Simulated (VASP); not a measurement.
# SiO2 (P3_221) in VASP: relaxation of the atoms with LDA

Aim: the relaxation of the atoms of SiO2 with LDA.

Everything below comes from runs of VASP 6.6.1. Logs are shortened: lines on timing, memory, paths and dates and some standing lists are left out, and cuts for length are marked.

**1. The cell of the first run**

Symmetry: P3_221, No. 154, trigonal system. The conventional cell has a = 4.929 Å, b = 4.929 Å, c = 5.414 Å, α = 90.00°, β = 90.00°, γ = 120.00°. Si (site symmetry 2) has 4 O at 1.61 to 1.62 Å within 2.1 Å. O (site symmetry 1) has 2 Si at 1.61 to 1.62 Å within 2.1 Å.

**2. Relaxation of the atoms, LDA**

The input, INCAR:

```
SYSTEM = SiO2
  PREC = Accurate
  ENCUT = 520
  EDIFF = 1E-7
  ISMEAR = 0
  SIGMA = 0.01
  LREAL = .False.
  LASPH = .True.
  NELM = 120
  ALGO = Normal
  ISIF = 2
  LWAVE = .False.
  LCHARG = .False.
  GGA = CA
  IBRION = 2
  NSW = 80
  EDIFFG = -0.002
  GGA_COMPAT = .False.
  NELMIN = 4
```

The input, KPOINTS:

```
Automatic mesh
0
Gamma
  5 5 4
  0 0 0
```

The input, POSCAR:

```
SiO2
1.0
    4.9293700000      0.0000000000      0.0000000000
   -2.4646850000      4.2689596000      0.0000000000
    0.0000000000      0.0000000000      5.4137000000
Si O
3 6
Direct
    0.4697300000      0.0000000000      0.6666666667
    0.0000000000      0.4697300000      0.3333333333
    0.5302700000      0.5302700000      0.0000000000
    0.4135400000      0.2675800000      0.7855800000
    0.7324200000      0.1459600000      0.4522466667
    0.8540400000      0.5864600000      0.1189133333
    0.2675800000      0.4135400000      0.2144200000
    0.1459600000      0.7324200000      0.5477533333
    0.5864600000      0.8540400000      0.8810866667
```

Potentials or basis: VASP PAW LDA potentials, release 64 (Si, O).

The run is started by

```bash
$ cat potpaw_LDA.64/Si/POTCAR potpaw_LDA.64/O/POTCAR > POTCAR
$ mpirun -np 1 vasp_std > vasp.out
```

OUTCAR:

```text
SYSTEM = SiO2
   PREC = Accurate
   ENCUT = 520
   EDIFF = 1E-7
   ISMEAR = 0
   LREAL = .False.
   LASPH = .True.
   NELM = 120
   ISIF = 2
   GGA = CA
   IBRION = 2
   NSW = 80
   EDIFFG = -0.002
   NELMIN = 4

 ion  position               nearest neighbor table
   1  0.470  0.000  0.667-   4 1.61   8 1.61   9 1.62   5 1.62   3 3.07   2 3.07   3 3.07   2 3.07

   2  0.000  0.470  0.333-   5 1.61   7 1.61   8 1.62   6 1.62   1 3.07   1 3.07   3 3.07   3 3.07

   3  0.530  0.530  0.000-   9 1.61   6 1.61   4 1.62   7 1.62   1 3.07   1 3.07   2 3.07   2 3.07

   4  0.414  0.268  0.786-   1 1.61   3 1.62
   5  0.732  0.146  0.452-   2 1.61   1 1.62
   6  0.854  0.586  0.119-   3 1.61   2 1.62
   7  0.268  0.414  0.214-   2 1.61   3 1.62
   8  0.146  0.732  0.548-   1 1.61   2 1.62
   9  0.586  0.854  0.881-   3 1.61   1 1.62

  LATTYP: Found a hexagonal cell.
 ALAT       =     4.9293700000
 C/A-ratio  =     1.0982539351

  Lattice vectors:

 A1 = (   4.9293700000,   0.0000000000,   0.0000000000)
 A2 = (  -2.4646850000,   4.2689596000,   0.0000000000)
 A3 = (   0.0000000000,   0.0000000000,   5.4137000000)

Analysis of symmetry for initial positions (statically):
=====================================================================
 Subroutine PRICEL returns:
 Original cell was already a primitive cell.

 Routine SETGRP: Setting up the symmetry group for a
 hexagonal supercell.

 Subroutine GETGRP returns: Found  6 space group operations
 (whereof  2 operations were pure point group operations)
 out of a pool of 24 trial point group operations.

The static configuration has the point symmetry C_2 .
 The point group associated with its full space group is D_3 .

Analysis of symmetry for dynamics (positions and initial velocities):
=====================================================================
 Subroutine PRICEL returns:
 Original cell was already a primitive cell.

 Routine SETGRP: Setting up the symmetry group for a
 hexagonal supercell.

 Subroutine GETGRP returns: Found  6 space group operations
 (whereof  2 operations were pure point group operations)
 out of a pool of 24 trial point group operations.

The dynamic configuration has the point symmetry C_2 .
 The point group associated with its full space group is D_3 .

 Subroutine INISYM returns: Found  6 space group operations
 (whereof  2 operations are pure point group operations),
 and found     1 'primitive' translations

----------------------------------------------------------------------------------------

                                     Primitive cell

  volume of cell :     113.9220

  direct lattice vectors                    reciprocal lattice vectors
     4.929370000  0.000000000  0.000000000     0.202865681  0.117124557  0.000000000
    -2.464685000  4.268959600  0.000000000     0.000000000  0.234249113  0.000000000
     0.000000000  0.000000000  5.413700000     0.000000000  0.000000000  0.184716552

  length of vectors
     4.929370000  4.929369961  5.413700000     0.234249111  0.234249113  0.184716552

  position of ions in fractional coordinates (direct lattice)
     0.469730000  0.000000000  0.666666667
     0.000000000  0.469730000  0.333333333
     0.530270000  0.530270000  0.000000000
     0.413540000  0.267580000  0.785580000
     0.732420000  0.145960000  0.452246667
     0.854040000  0.586460000  0.118913333
     0.267580000  0.413540000  0.214420000
     0.145960000  0.732420000  0.547753333
     0.586460000  0.854040000  0.881086667

  ion indices of the primitive-cell ions
   primitive index   ion index
                 1           1
                 2           2
                 3           3
                 4           4
                 5           5
                 6           6
                 7           7
                 8           8
                 9           9

----------------------------------------------------------------------------------------

 KPOINTS: Automatic mesh

Automatic generation of k-mesh.
 Grid dimensions read from file:
 generate k-points for:    5    5    4

 Generating k-lattice:

  Cartesian coordinates                     Fractional coordinates (reciprocal lattice)
     0.040573136  0.023424911  0.000000000     0.200000000 -0.000000000  0.000000000
     0.000000000  0.046849823  0.000000000     0.000000000  0.200000000  0.000000000
     0.000000000  0.000000000  0.046179138     0.000000000  0.000000000  0.250000000

  Length of vectors
     0.046849822  0.046849823  0.046179138

  Shift w.r.t. Gamma in fractional coordinates (k-lattice)
     0.000000000  0.000000000  0.000000000

 Subroutine IBZKPT returns following result:
 ===========================================

 Found     17 irreducible k-points:

 Following reciprocal coordinates:
            Coordinates               Weight
  0.000000  0.000000  0.000000      1.000000
  0.200000  0.000000  0.000000      6.000000
  0.400000  0.000000  0.000000      6.000000
  0.200000  0.200000  0.000000      6.000000
  0.400000  0.200000  0.000000      6.000000
  0.000000  0.000000  0.250000      2.000000
[... 9 lines left out ...]
  0.200000  0.200000  0.500000      6.000000
  0.400000  0.200000  0.500000      6.000000
   k-points           NKPTS =     17   k-points in BZ     NKDIM =     17   number of bands    NBANDS=     29
   number of dos      NEDOS =    301   number of ions     NIONS =      9
   total plane-waves  NPLWV =  64000
   dimension x,y,z NGX =    40 NGY =   40 NGZ =   40
   dimension x,y,z NGXF=    80 NGYF=   80 NGZF=   80
   ions per type =               3   6
   NGX,Y,Z   is equivalent  to a cutoff of  13.49, 13.49, 12.28 a.u.
   NGXF,Y,Z  is equivalent  to a cutoff of  26.98, 26.98, 24.57 a.u.
 SYSTEM =  SiO2
   PREC   = accura    normal or accurate (medium, high low for compatibility)
   ISTART =      0    job   : 0-new  1-cont  2-samecut
   ICHARG =      2    charge: 1-file 2-atom 10-const
   ISPIN  =      1    spin polarized calculation?
   LNONCOLLINEAR =      F non collinear calculations
   LSORBIT =      F    spin-orbit coupling
   LASPH  =      T    aspherical Exc in radial PAW
   ENCUT  =  520.0 eV  38.22 Ry    6.18 a.u.   9.17  9.17 10.07*2*pi/ulx,y,z
   NELM   =    120;   NELMIN=  4; NELMDL= -5     # of ELM steps
   EDIFF  = 0.1E-06   stopping-criterion for ELM
   LREAL  =      F    real-space projection
   EDIFFG = -.2E-02   stopping-criterion for IOM
   NSW    =     80    number of steps for IOM
   IBRION =      2    ionic relax: 0-MD 1-quasi-New 2-CG
   NFREE  =      1    steps in history (QN), initial steepest desc. (CG)
   ISIF   =      2    stress and relaxation
   ISYM   =      2    0-nonsym 1-usesym 2-fastsym
   POTIM  = 0.5000    time-step for ionic-motion
   TEBEG  =    0.0;   TEEND  =   0.0 temperature during run
   PSTRESS=    0.0 pullay stress
   NELECT =      48.0000    total number of electrons
   NUPDOWN=      -1.0000    fix difference up-down
   EMIN   =  10.00;   EMAX   =-10.00  energy-range for DOS
   EFERMI =   0.00;   METHOD = LEGACY
   ISMEAR =     0;   SIGMA  =   0.01  broadening in eV -4-tet -1-fermi 0-gaus
   EFERMI_NEDOS =   21; number of points for ismear=-14 and -15
   IALGO  =     38    algorithm
   IMIX   =      4    mixing-type and parameters
     AMIX     =   0.40;   BMIX     =  1.00
     AMIX_MAG =   1.60;   BMIX_MAG =  1.00
  volume/ion in A,a.u.               =      12.66        85.42
  Fermi-wavevector in a.u.,A,eV,Ry     =   1.227306  2.319271 20.494168  1.506279
  Thomas-Fermi vector in A             =   2.362274
   LORBIT       =      0    0 simple, 1 ext, 2 COOP (PROOUT), +10 PAW based schemes
   GGA     = CA    functional components
   LHFCALC =     F    Hartree Fock is set to
   AEXX    =    0.0000 exact exchange contribution
   IVDW    =     0    specifies the selected vdW correction
   LEPSILON=     F    determine dielectric tensor
   LRPA    =     F    only Hartree local field effects (RPA)
 conjugate gradient relaxation of ions
 non-spin polarized calculation
 Gauss-broadening in eV      SIGMA  =   0.01
  energy-cutoff  :      520.00
  volume of cell :      113.92
 maximum number of plane-waves:      3084
 NGX is ok and might be reduce to    40
   NGX = 19   NGY = 19   NGZ = 21

--------------------------------------- Ionic step        1  -------------------------------------------

 number of electron      48.0000000 magnetization

 Free energy of the ion-electron system (eV)
  ---------------------------------------------------
  ext. energy  EPLUGINS =         0.00000000
  ---------------------------------------------------
  free energy    TOTEN  =       -77.90345669 eV

  energy without entropy =      -77.90345669  energy(sigma->0) =      -77.90345669

------------------------ aborting loop because EDIFF is reached ----------------------------------------

  FORCE on cell =-STRESS in cart. coord.  units (eV):
  Direction    XX          YY          ZZ          XY          YZ          ZX
  --------------------------------------------------------------------------------------
  -------------------------------------------------------------------------------------
  Total       -0.8851186     -0.8851186     -0.8161804     -0.0000000     -0.0000000      0.0000000
  in kB      -12.4481382    -12.4481380    -11.4786040     -0.0000000     -0.0000000      0.0000000
  external PRESSURE =     -12.1249600 kB  Pullay stress =       0.0000000 kB
[... 110 lines left out ...]
  FREE ENERGIE OF THE ION-ELECTRON SYSTEM (eV)
  ---------------------------------------------------
  free  energy   TOTEN  =       -77.9036225122 eV

  energy  without entropy=      -77.9036225122  energy(sigma->0) =      -77.90362251

[... ionic steps 4 to 10 ...]

--------------------------------------- Ionic step       11  -------------------------------------------

 number of electron      48.0000000 magnetization

------------------------ aborting loop because EDIFF is reached ----------------------------------------

  FORCE on cell =-STRESS in cart. coord.  units (eV):
  Direction    XX          YY          ZZ          XY          YZ          ZX
  --------------------------------------------------------------------------------------
  -------------------------------------------------------------------------------------
  Total       -0.6682775     -0.6682775     -0.5984770      0.0000000     -0.0000000      0.0000000
  in kB       -9.3985271     -9.3985269     -8.4168653      0.0000000     -0.0000000      0.0000000
  external PRESSURE =      -9.0713064 kB  Pullay stress =       0.0000000 kB
[... 71 lines left out ...]
  energy  without entropy=      -77.9037056892  energy(sigma->0) =      -77.90370569

--------------------------------------- Ionic step       13  -------------------------------------------

 number of electron      48.0000000 magnetization

 Free energy of the ion-electron system (eV)
  ---------------------------------------------------
  ext. energy  EPLUGINS =         0.00000000
  ---------------------------------------------------
  free energy    TOTEN  =       -77.90370833 eV

  energy without entropy =      -77.90370833  energy(sigma->0) =      -77.90370833

 E-fermi :   0.8615     XC(G=0):  -9.7664

 val. band max:        0.7851406361   @ k =   0.4000   0.2000   0.0000
 cond. band min:       6.5044256088   @ k =   0.0000   0.0000   0.0000
 fundamental gap:      5.7192849727
 Fermi energy:         0.8614882225

 k-point     1 :       0.0000    0.0000    0.0000
  band No.  band energies     occupation
      1     -18.3819      2.00000
      2     -16.8105      2.00000
      3     -16.8105      2.00000
      4     -16.1501      2.00000
      5     -16.1095      2.00000
      6     -16.1095      2.00000
[... 569 lines left out ...]
  FREE ENERGIE OF THE ION-ELECTRON SYSTEM (eV)
  ---------------------------------------------------
  free  energy   TOTEN  =       -77.9037083327 eV

  energy  without entropy=      -77.9037083327  energy(sigma->0) =      -77.90370833

 reached required accuracy - stopping structural energy minimisation
```

It took 9.6 min on 1 thread of Intel Xeon 8259CL, shared host; peak memory 0.21 GiB.

What came out:

```
Free energy               : -77.9037 eV
Energy gained by relaxing : 0.0 meV/atom
Ionic steps               : 13
Pressure after relaxing   : -0.9 GPa
Band gap on the k mesh    : 5.72 eV (least direct gap 6.04 eV)
```

Stress tensor (GPa, compression positive):
```
-0.95  0.00  0.00
 0.00 -0.95  0.00
 0.00  0.00 -0.83
```

The path:
| step | energy change (eV) | largest force (eV/Å) | pressure (GPa) |
| --- | --- | --- | --- |
| 1 | 0.0000 | 0.0297 | -1.21 |
| 2 | -0.0002 | 0.0214 | -1.09 |
| 3 | -0.0002 | 0.0262 | -1.06 |
| 4 | -0.0002 | 0.0118 | -0.98 |
| 5 | -0.0002 | 0.0050 | -0.99 |
| 6 | -0.0002 | 0.0057 | -0.99 |
| 7 | -0.0002 | 0.0049 | -0.98 |
| 8 | -0.0002 | 0.0041 | -0.96 |
| 9 | -0.0002 | 0.0060 | -0.91 |
| 10 | -0.0002 | 0.0046 | -0.91 |
| 11 | -0.0002 | 0.0053 | -0.91 |
| 12 | -0.0002 | 0.0040 | -0.91 |
| 13 | -0.0003 | 0.0015 | -0.91 |

Final structure:
```
CELL_PARAMETERS angstrom
4.92937 0.00000 0.00000
-2.46468 4.26896 0.00000
0.00000 0.00000 5.41370
ATOMIC_POSITIONS crystal
Si 0.46986 0.00000 0.66667
Si 0.00000 0.46986 0.33333
Si 0.53014 0.53014 0.00000
O 0.41390 0.26733 0.78599
O 0.73267 0.14658 0.45265
O 0.85342 0.58610 0.11932
O 0.26733 0.41390 0.21401
O 0.14658 0.73267 0.54735
O 0.58610 0.85342 0.88068
```
